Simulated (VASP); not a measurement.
# LiNbO3 (P1) in VASP: single point with PBE

Aim: the single point of LiNbO3 with PBE.

Program: VASP 6.6.1. These are calculated values, not measurements. Logs are shortened: lines on timing, memory, paths and dates and some standing lists are left out, and cuts for length are marked.

## 1. The cell of the first run

The typed cell holds 10 atoms: a = 5.550 Å, b = 5.550 Å, c = 5.550 Å, α = 55.75°, β = 55.75°, γ = 55.75°.

## 2. Single point, PBE

File INCAR:

```
SYSTEM = LiNbO3
PREC = Accurate
ENCUT = 520
EDIFF = 1E-7
ISMEAR = 0
SIGMA = 0.05
LREAL = .False.
LASPH = .True.
NELM = 80
ALGO = Normal
ISIF = 2
LWAVE = .False.
LCHARG = .True.
GGA = PE
LELF = .True.
LVHAR = .True.
NBANDS = 45
```

File KPOINTS:

```
regular mesh
0
Gamma
  6 6 6
  0 0 0
```

File POSCAR:

```
LiNbO3
1.0
    2.5948427099      1.4981331371      4.6721811297
   -2.5948427099      1.4981331371      4.6721811297
    0.0000000000     -2.9962662741      4.6721811297
Li Nb O
2 2 6
Direct
    0.2816289705      0.2816289705      0.2816289705
    0.7816289705      0.7816289705      0.7816289705
   -0.0039639288     -0.0138094990      0.0115389544
    0.4960360712      0.4861905010      0.5115389544
    0.1105883052      0.3579662670      0.7210657481
    0.7210657481      0.1105883052      0.3579662670
    0.3579662670      0.7210657481      0.1105883052
    0.2210657481      0.8579662670      0.6105883052
    0.8579662670      0.6105883052      0.2210657481
    0.6105883052      0.2210657481      0.8579662670
```

Potentials or basis: VASP PAW PBE potentials, release 64 (Li_sv, Nb_sv, O).

Started as:

```console
> cat potpaw_PBE.64/Li_sv/POTCAR potpaw_PBE.64/Nb_sv/POTCAR potpaw_PBE.64/O/POTCAR > POTCAR
> mpirun -np 1 vasp_std > vasp.out
```

OUTCAR:

```text
SYSTEM = LiNbO3
   PREC = Accurate
   ENCUT = 520
   EDIFF = 1E-7
   ISMEAR = 0
   LREAL = .False.
   LASPH = .True.
   NELM = 80
   ISIF = 2
   GGA = PE

 ion  position               nearest neighbor table
   1  0.282  0.282  0.282-  10 2.08   9 2.08   8 2.08   5 2.27   6 2.27   7 2.27
   2  0.782  0.782  0.782-   6 2.08   5 2.08   7 2.08   9 2.27  10 2.27   8 2.27
   3  0.996  0.986  0.012-   7 1.87   6 1.87   5 1.96   9 2.09  10 2.16   8 2.16
   4  0.496  0.486  0.512-  10 1.85   8 1.92   9 1.94   5 2.10   6 2.12   7 2.18
   5  0.111  0.358  0.721-   3 1.96   2 2.08   4 2.10   1 2.27
   6  0.721  0.111  0.358-   3 1.87   2 2.08   4 2.12   1 2.27
   7  0.358  0.721  0.111-   3 1.87   2 2.08   4 2.18   1 2.27
   8  0.221  0.858  0.611-   4 1.92   1 2.08   3 2.16   2 2.27
   9  0.858  0.611  0.221-   4 1.94   1 2.08   3 2.09   2 2.27
  10  0.611  0.221  0.858-   4 1.85   1 2.08   3 2.16   2 2.27

  LATTYP: Found a trigonal (rhomboedric) cell.
 ALAT       =     5.5503953097
 COS(alpha) =     0.5628764146

  Lattice vectors:

 A1 = (   2.5948427099,   1.4981331371,   4.6721811297)
 A2 = (  -2.5948427099,   1.4981331371,   4.6721811297)
 A3 = (   0.0000000000,  -2.9962662741,   4.6721811297)

Analysis of symmetry for initial positions (statically):
=====================================================================
 Subroutine PRICEL returns:
 Original cell was already a primitive cell.

 Routine SETGRP: Setting up the symmetry group for a
 trigonal (rhombohedral) supercell.

 Subroutine GETGRP returns: Found  1 space group operations
 (whereof  1 operations were pure point group operations)
 out of a pool of 12 trial point group operations.

The static configuration has the point symmetry C_1 .

Analysis of symmetry for dynamics (positions and initial velocities):
=====================================================================
 Subroutine PRICEL returns:
 Original cell was already a primitive cell.

 Routine SETGRP: Setting up the symmetry group for a
 trigonal (rhombohedral) supercell.

 Subroutine GETGRP returns: Found  1 space group operations
 (whereof  1 operations were pure point group operations)
 out of a pool of 12 trial point group operations.

The dynamic configuration has the point symmetry C_1 .

 Subroutine INISYM returns: Found  1 space group operations
 (whereof  1 operations are pure point group operations),
[... 119 lines left out ...]
   ISYM   =      2    0-nonsym 1-usesym 2-fastsym
   POTIM  = 0.5000    time-step for ionic-motion
   TEBEG  =    0.0;   TEEND  =   0.0 temperature during run
   PSTRESS=    0.0 pullay stress
   NELECT =      68.0000    total number of electrons
   NUPDOWN=      -1.0000    fix difference up-down
   EMIN   =  10.00;   EMAX   =-10.00  energy-range for DOS
   EFERMI =   0.00;   METHOD = LEGACY
   ISMEAR =     0;   SIGMA  =   0.05  broadening in eV -4-tet -1-fermi 0-gaus
   EFERMI_NEDOS =   21; number of points for ismear=-14 and -15
   IALGO  =     38    algorithm
   IMIX   =      4    mixing-type and parameters
     AMIX     =   0.40;   BMIX     =  1.00
     AMIX_MAG =   1.60;   BMIX_MAG =  1.00
  volume/ion in A,a.u.               =      10.90        73.54
  Fermi-wavevector in a.u.,A,eV,Ry     =   1.398944  2.643621 26.627206  1.957044
  Thomas-Fermi vector in A             =   2.522052
   LORBIT       =      0    0 simple, 1 ext, 2 COOP (PROOUT), +10 PAW based schemes
   GGA     = PE    functional components
   LHFCALC =     F    Hartree Fock is set to
   AEXX    =    0.0000 exact exchange contribution
   IVDW    =     0    specifies the selected vdW correction
   LEPSILON=     F    determine dielectric tensor
   LRPA    =     F    only Hartree local field effects (RPA)
 non-spin polarized calculation
 Gauss-broadening in eV      SIGMA  =   0.05
  energy-cutoff  :      520.00
  volume of cell :      108.98
 maximum number of plane-waves:      2964
 NGX is ok and might be reduce to    42

 number of electron      67.9999999 magnetization

 Free energy of the ion-electron system (eV)
  ---------------------------------------------------
  ext. energy  EPLUGINS =         0.00000000
  ---------------------------------------------------
  free energy    TOTEN  =       -79.97654604 eV

  energy without entropy =      -79.97654604  energy(sigma->0) =      -79.97654604

 E-fermi :   3.6754     XC(G=0): -10.6681

 val. band max:        3.3776468575   @ k =   0.0000   0.0000   0.0000
 cond. band min:       6.5602256636   @ k =   0.0000   0.0000   0.0000
 fundamental gap:      3.1825788061
 Fermi energy:         3.6753505617

 k-point     1 :       0.0000    0.0000    0.0000
  band No.  band energies     occupation
      1     -50.9661      2.00000
      2     -50.9527      2.00000
      3     -39.3521      2.00000
      4     -39.3498      2.00000
      5     -27.2733      2.00000
      6     -27.2154      2.00000
[... 1141 lines left out ...]
     44      12.5420      0.00000
     45      13.1876      0.00000

 [... further k-points ...]

------------------------ aborting loop because EDIFF is reached ----------------------------------------

  FORCE on cell =-STRESS in cart. coord.  units (eV):
  Direction    XX          YY          ZZ          XY          YZ          ZX
  --------------------------------------------------------------------------------------
  -------------------------------------------------------------------------------------
  Total       -0.0744816     -1.1191194     -0.5617846     -0.3829876     -1.9914420      0.8581258
  in kB       -1.0950336    -16.4533612     -8.2593912     -5.6307065    -29.2783012     12.6162171
  external PRESSURE =      -8.6025953 kB  Pullay stress =       0.0000000 kB

 VOLUME and BASIS-vectors are now :
 -----------------------------------------------------------------------------
  energy-cutoff  :      520.00
  volume of cell :      108.98
      direct lattice vectors                 reciprocal lattice vectors
     2.594842710  1.498133137  4.672181130     0.192689907  0.111249570  0.071344266
    -2.594842710  1.498133137  4.672181130    -0.192689907  0.111249570  0.071344266
     0.000000000 -2.996266274  4.672181130     0.000000000 -0.222499139  0.071344266

 POSITION                                       TOTAL-FORCE (eV/Angst)
 -----------------------------------------------------------------------------------
      0.00000      0.00000      3.94746        -0.027157     -0.169140     -0.033490
      0.00000      0.00000     10.95574         0.148367     -0.091322     -0.033969
      0.02555      2.93507      9.31523         0.374901      0.920492      0.181555
      0.02555     -0.06120      6.97914        -1.098092      0.553538      0.162177
     -0.64191     -1.45855      5.55812         0.262118     -0.322310     -0.166654
      1.58409      0.17337      5.55812        -0.112316     -0.234954      0.098328
     -0.94219      1.28518      5.55812        -0.038455     -0.006261     -0.076893
     -1.65266     -0.21295      7.89421         0.385797     -0.051659     -0.213002
      0.64191      1.53772      7.89421        -0.121808     -0.202310     -0.104666
      1.01075     -1.32477      7.89421         0.226643     -0.396074      0.186614
 -----------------------------------------------------------------------------------
    total drift:                                0.000074     -0.000015     -0.000495

  FREE ENERGIE OF THE ION-ELECTRON SYSTEM (eV)
  ---------------------------------------------------
  free  energy   TOTEN  =       -79.9765460378 eV

  energy  without entropy=      -79.9765460378  energy(sigma->0) =      -79.97654604
```

It took 12 min on 1 thread of Intel Xeon Platinum 8488C (Sapphire Rapids), shared host; peak memory 0.54 GiB.

Results:

```yaml
Free_energy: -79.9765 eV
Largest_force: 1.240 eV/Å
Band_gap_on_the_k_mesh: 3.18 eV
```

Forces in eV/Å, atoms in the order of the input:
```
Li  -0.027 -0.169 -0.033
Li   0.148 -0.091 -0.034
Nb   0.375  0.920  0.182
Nb  -1.098  0.554  0.162
O    0.262 -0.322 -0.167
O   -0.112 -0.235  0.098
O   -0.038 -0.006 -0.077
O    0.386 -0.052 -0.213
O   -0.122 -0.202 -0.105
O    0.227 -0.396  0.187
```

Levels at points of the mesh, in eV from the valence-band top:
```tsv
k point	band 30	band 31	band 32	band 33	band 34	band 35	band 36	band 37	band 38	band 39
(0.00, 0.00, 0.00)	-0.71	-0.54	-0.44	-0.04	0.00	3.18	3.51	3.79	4.89	4.97
(0.50, 0.00, 0.00)	-0.46	-0.37	-0.36	-0.21	-0.13	3.69	3.85	4.38	4.46	4.75
(0.00, 0.50, 0.00)	-0.48	-0.37	-0.32	-0.22	-0.14	3.73	3.84	4.35	4.52	4.68
(0.00, 0.00, 0.50)	-0.45	-0.38	-0.30	-0.29	-0.15	3.74	3.79	4.42	4.52	4.74
(0.50, 0.50, 0.00)	-1.09	-0.81	-0.73	-0.60	-0.22	3.56	3.99	4.36	4.41	5.04
(0.50, 0.00, 0.50)	-0.91	-0.79	-0.67	-0.36	-0.14	3.28	3.93	4.41	4.47	5.07
(0.00, 0.50, 0.50)	-0.97	-0.81	-0.71	-0.48	-0.19	3.41	3.93	4.41	4.45	5.04
(0.50, 0.50, 0.50)	-0.67	-0.40	-0.39	-0.24	-0.24	4.36	4.38	4.54	4.57	4.77
```

Caveat: the cell differs from its parent crystal (all Nb atoms moved -0.075 Å, as atom 3 towards its neighbour atom 5 (O) at 1.884 Å); the cutoff is under 1.25 times the usual one of these potentials, so pressure, stress and relaxed cells hold a basis-set (Pulay) error; forces of over 1 eV/Å act on the atoms, so gaps and moduli don't describe the material at rest.
